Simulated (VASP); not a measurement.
# Cr (P6/mmm) in VASP: single point with PBE

Aim: the single point of Cr with PBE.

Program: VASP 6.6.1. These are calculated values, not measurements. Logs are shortened: lines on timing, memory, paths and dates and some standing lists are left out, and cuts for length are marked.

### 1 The cell of the first run

The structure is hexagonal, space group P6/mmm (No. 191). Conventional cell: a = 2.055 Å, b = 2.055 Å, c = 1.843 Å, α = 90.00°, β = 90.00°, γ = 120.00°. Within 2.4 Å of Cr (site symmetry 6/mmm) lie 8 Cr at 1.84 to 2.05 Å.

This isn't the form of Cr at room conditions, which is bcc.

### 2 Single point, PBE, collinear spin, ferromagnetic start

INCAR

```
SYSTEM = Cr
PREC = Accurate
ENCUT = 700
EDIFF = 1E-6
ISMEAR = -1
SIGMA = 0.1
LREAL = .False.
LASPH = .True.
NELM = 200
ALGO = Normal
ISIF = 2
LWAVE = .False.
LCHARG = .True.
ISPIN = 2
MAGMOM = 2
LORBIT = 11
LMAXMIX = 4
GGA = PE
LELF = .True.
LVHAR = .True.
NBANDS = 17
GGA_COMPAT = .False.
```

KPOINTS

```
Automatic mesh
0
Gamma
  21 21 20
  0 0 0
```

POSCAR

```
Cr
1.0
    2.0547616749      0.0000000000      0.0000000000
   -1.0273808374      1.7794758092      0.0000000000
    0.0000000000      0.0000000000      1.8434977144
Cr
1
Direct
    0.0000000000      0.0000000000      0.0000000000
```

Potentials or basis: VASP PAW PBE potentials, release 64 (Cr_sv).

On the command line:

```console
$ cat potpaw_PBE.64/Cr_sv/POTCAR > POTCAR
$ mpirun -np 1 vasp_std > vasp.out
```

OUTCAR:

```text
SYSTEM = Cr
   PREC = Accurate
   ENCUT = 700
   EDIFF = 1E-6
   ISMEAR = -1
   LREAL = .False.
   LASPH = .True.
   NELM = 200
   ISIF = 2
   ISPIN = 2
   LORBIT = 11
   GGA = PE

 ion  position               nearest neighbor table
   1  0.000  0.000  0.000-

  LATTYP: Found a hexagonal cell.
 ALAT       =     2.0547616749
 C/A-ratio  =     0.8971832290

  Lattice vectors:

 A1 = (   2.0547616749,   0.0000000000,   0.0000000000)
 A2 = (  -1.0273808374,   1.7794758092,   0.0000000000)
 A3 = (   0.0000000000,   0.0000000000,   1.8434977144)

Analysis of symmetry for initial positions (statically):
=====================================================================
 Subroutine PRICEL returns:
 Original cell was already a primitive cell.

 Routine SETGRP: Setting up the symmetry group for a
 hexagonal supercell.

 Subroutine GETGRP returns: Found 24 space group operations
 (whereof 24 operations were pure point group operations)
 out of a pool of 24 trial point group operations.

The static configuration has the point symmetry D_6h.

Analysis of symmetry for dynamics (positions and initial velocities):
=====================================================================
 Subroutine PRICEL returns:
 Original cell was already a primitive cell.

 Routine SETGRP: Setting up the symmetry group for a
 hexagonal supercell.

 Subroutine GETGRP returns: Found 24 space group operations
 (whereof 24 operations were pure point group operations)
 out of a pool of 24 trial point group operations.

The dynamic configuration has the point symmetry D_6h.

Analysis of structural, dynamic, and magnetic symmetry:
=====================================================================
 Subroutine PRICEL returns:
 Original cell was already a primitive cell.

 Routine SETGRP: Setting up the symmetry group for a
 hexagonal supercell.

 Subroutine GETGRP returns: Found 24 space group operations
 (whereof 24 operations were pure point group operations)
 out of a pool of 24 trial point group operations.

The overall configuration has the point symmetry D_6h.

 Subroutine INISYM returns: Found 24 space group operations
 (whereof 24 operations are pure point group operations),
 and found     1 'primitive' translations

----------------------------------------------------------------------------------------

                                     Primitive cell

  volume of cell :       6.7406
[... 94 lines left out ...]
   ISYM   =      2    0-nonsym 1-usesym 2-fastsym
   POTIM  = 0.5000    time-step for ionic-motion
   TEBEG  =    0.0;   TEEND  =   0.0 temperature during run
   PSTRESS=    0.0 pullay stress
   NELECT =      14.0000    total number of electrons
   NUPDOWN=      -1.0000    fix difference up-down
   EMIN   =  10.00;   EMAX   =-10.00  energy-range for DOS
   EFERMI =   0.00;   METHOD = LEGACY
   ISMEAR =    -1;   SIGMA  =   0.10  broadening in eV -4-tet -1-fermi 0-gaus
   EFERMI_NEDOS =   21; number of points for ismear=-14 and -15
   IALGO  =     38    algorithm
   IMIX   =      4    mixing-type and parameters
     AMIX     =   0.40;   BMIX     =  1.00
     AMIX_MAG =   1.60;   BMIX_MAG =  1.00
  volume/ion in A,a.u.               =       6.74        45.49
  Fermi-wavevector in a.u.,A,eV,Ry     =   2.088745  3.947156 59.360265  4.362856
  Thomas-Fermi vector in A             =   3.081744
   LORBIT       =     11    0 simple, 1 ext, 2 COOP (PROOUT), +10 PAW based schemes
   GGA     = PE    functional components
   LHFCALC =     F    Hartree Fock is set to
   AEXX    =    0.0000 exact exchange contribution
   IVDW    =     0    specifies the selected vdW correction
   LEPSILON=     F    determine dielectric tensor
   LRPA    =     F    only Hartree local field effects (RPA)
 spin polarized calculation
  energy-cutoff  :      700.00
  volume of cell :        6.74
 maximum number of plane-waves:       302
 NGX is ok and might be reduce to    18

 number of electron      13.9999999 magnetization      -0.0000493

 number of electron      13.9999999 magnetization       0.0000814

 Free energy of the ion-electron system (eV)
  ---------------------------------------------------
  ext. energy  EPLUGINS =         0.00000000
  ---------------------------------------------------
  free energy    TOTEN  =        -4.53682171 eV

  energy without entropy =       -4.51492419  energy(sigma->0) =       -4.52587295

 E-fermi :  25.5239     XC(G=0): -17.0960

 val. band max:       25.4984886234   @ k =   0.3333   0.3333   0.2000
 cond. band min:      25.5288608913   @ k =   0.1429  -0.0000   0.2500
 fundamental gap:      0.0303722679
 Fermi energy:        25.5239269992

 spin component 1

 k-point     1 :       0.0000    0.0000    0.0000
  band No.  band energies     occupation
      1     -47.7653      1.00000
      2     -15.9957      1.00000
      3     -15.9957      1.00000
      4     -15.1331      1.00000
      5      16.9705      1.00000
      6      18.8514      1.00000
[... 459 lines left out ...]
      6      20.0224      1.00000
[... 9 lines left out ...]
     16      71.9908      0.00000
     17      76.3203      0.00000

 [... further k-points ...]

 spin component 2

 k-point     1 :       0.0000    0.0000    0.0000
  band No.  band energies     occupation
      1     -47.7653      1.00000
      2     -15.9957      1.00000
      3     -15.9957      1.00000
      4     -15.1331      1.00000
      5      16.9707      1.00000
      6      18.8515      1.00000
[... 459 lines left out ...]
      6      20.0226      1.00000
[... 9 lines left out ...]
     16      71.9909      0.00000
     17      76.3615      0.00000

 [... further k-points ...]
[... 5 lines left out ...]
  --------------------------------------------------------------------------------------
  -------------------------------------------------------------------------------------
  Total       17.2959618     17.2959618     17.4040464      0.0000000     -0.0000000     -0.0000000
  in kB     4111.1105158   4111.1105159   4136.8013541      0.0000001     -0.0000000     -0.0000000
  external PRESSURE =    4119.6741286 kB  Pullay stress =       0.0000000 kB

 VOLUME and BASIS-vectors are now :
 -----------------------------------------------------------------------------
  energy-cutoff  :      700.00
  volume of cell :        6.74
      direct lattice vectors                 reciprocal lattice vectors
     2.054761675  0.000000000  0.000000000     0.486674446  0.280981622  0.000000000
    -1.027380837  1.779475809  0.000000000     0.000000000  0.561963245  0.000000000
     0.000000000  0.000000000  1.843497714     0.000000000  0.000000000  0.542447106

 POSITION                                       TOTAL-FORCE (eV/Angst)
 -----------------------------------------------------------------------------------
      0.00000      0.00000      0.00000        -0.000000      0.000000      0.000000
 -----------------------------------------------------------------------------------
    total drift:                               -0.000000      0.000000      0.000000

  FREE ENERGIE OF THE ION-ELECTRON SYSTEM (eV)
  ---------------------------------------------------
  free  energy   TOTEN  =        -4.5368217098 eV

  energy  without entropy=       -4.5149241861  energy(sigma->0) =       -4.52587295

 total charge

# of ion       s       p       d       tot
------------------------------------------
    1        2.318   6.093   4.492  12.902

 magnetization (x)

# of ion       s       p       d       tot
------------------------------------------
    1        0.000   0.000   0.000   0.000
```

It took 3.1 min on 1 thread of Intel Xeon Platinum 8259CL at 2.50GHz (Skylake/Cascade Lake), shared host; peak memory 0.24 GiB.

What came out:

```
Free energy                                           : -4.5368 eV
Pressure                                              : 412.0 GPa
Band gap on the k mesh                                : zero (filled and empty bands overlap)
Net moment                                            : 0.00 μB per cell
Valence electrons inside the program's atomic spheres : Cr 12.90
```

Caveat: atoms lie so close that the PAW spheres overlap strongly, which falsifies energies and pressures; the cell stands under pressure; the moments typed at the start vanished in this run.

The gap in the log of VASP goes by the Fermi energy; the results here count the filled bands.